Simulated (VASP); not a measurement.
Wanted: the native input for a VASP 6.6.1 run.

| Property | Result |
| --- | --- |
| Task | single point |
| Functional | PBEsol |
| Potentials or basis | VASP PAW PBE potentials, release 64 (Zn, Sn_d, N) |
| Cutoff | 600 eV |
| k mesh | 6 × 6 × 6 |
| Occupations | fermi-dirac, width 0.02 eV |
| Spin | no spin polarisation |
| Dipole correction | no |
| Further INCAR settings | ALGO = Normal; EDIFF = 1e-06; NBANDS = 26 |

The structure of ZnSnN2 lies in POSCAR:

```
ZnSnN2
1.0
    1.6938911208      0.9779684946      5.4691800158
   -1.6938911208      0.9779684946      5.4691800158
    0.0000000000     -1.9559369891      5.4691800158
Zn Sn N
1 1 2
Direct
    1.0054824419      0.0054824419      0.0054824419
    0.4950926469      0.4950926469      0.4950926469
    0.3722977454      0.3722977454      0.3722977454
    0.8771271658      0.8771271658      0.8771271658
```

These files were run (other wordings do the same):

INCAR

```
PREC = Accurate ; ENCUT = 600
EDIFF = 1E-6 ; ISMEAR = -1
SIGMA = 0.02 ; LREAL = False
LASPH = True ; NELM = 120
ALGO = Normal ; ISIF = 2
LWAVE = False ; LCHARG = False
GGA = PS ; NBANDS = 26
GGA_COMPAT = False
```

KPOINTS

```
regular mesh
0
Gamma
  6 6 6
```

Potentials or basis: VASP PAW PBE potentials, release 64 (Zn, Sn_d, N).

Run with:

```sh
$ cat potpaw_PBE.64/Zn/POTCAR potpaw_PBE.64/Sn_d/POTCAR potpaw_PBE.64/N/POTCAR > POTCAR
$ mpirun -np 1 vasp_std > vasp.out
```

It gave:

```
Pressure               : -0.4 GPa
Largest force          : 0.185 eV/Å
Band gap on the k mesh : zero (bands 18 and 19 overlap by 0.03 eV)
```

Caveat: the k points lie up to 0.36 Å⁻¹ apart; semilocal functionals underestimate gaps, and a narrow one can read as zero; the PAW data sets were made with another functional, which shifts forces and pressure a little; spin-orbit coupling is left out, which moves the levels of the heavy elements.

It took 3 min on 1 thread of Intel(R) Xeon(R) Processor (Emerald Rapids), with other jobs on the host, peak memory 0.36 GiB.
